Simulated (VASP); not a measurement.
In3Ga, 4 atoms in the cell. The structure is cubic, space group Fm-3m (No. 225). The conventional cell has a = 7.331 Å, b = 7.331 Å, c = 7.331 Å, α = 90.00°, β = 90.00°, γ = 90.00°. Within 4.2 Å of In (site symmetry -43m) lie 10 In at 3.17 to 3.67 Å and 4 Ga at 3.17 Å. In (site symmetry m-3m) has 8 In at 3.17 Å and 6 Ga at 3.67 Å within 4.2 Å. Within 4.2 Å of Ga (site symmetry m-3m) lie 14 In at 3.17 to 3.67 Å. 

| Item | Value |
| --- | --- |
| Program | VASP 6.6.1 |
| Task | single point |
| Functional | PBEsol |
| Dispersion | D3(BJ) |
| Potentials or basis | VASP PAW PBE potentials, release 64 (In_d, Ga_d) |
| Cutoff | 520 eV |
| k mesh | 4 × 4 × 4, shifted |
| Occupations | methfessel-paxton, width 0.15 eV |
| Spin | no spin polarisation |
| Dipole correction | no |
| Further INCAR settings | ALGO = Normal; EDIFF = 1e-07; NBANDS = 34; ISYM = 0 |

Potentials or basis: VASP PAW PBE potentials, release 64 (In_d, Ga_d).

Run with:

```bash
$ cat potpaw_PBE.64/In_d/POTCAR potpaw_PBE.64/Ga_d/POTCAR > POTCAR
$ mpirun -np 1 vasp_std > vasp.out
```

Hardware: 1 thread of AMD EPYC 9R45 96-Core Processor (Zen 5), with other jobs on the host.

Task: Estimate the wall time of this run.

Result: Run time: 4.4 min on 1 thread of AMD EPYC 9R45 96-Core Processor (Zen 5), with other jobs on the host, peak memory 0.47 GiB. Counts: scf iterations 13, k points 128.
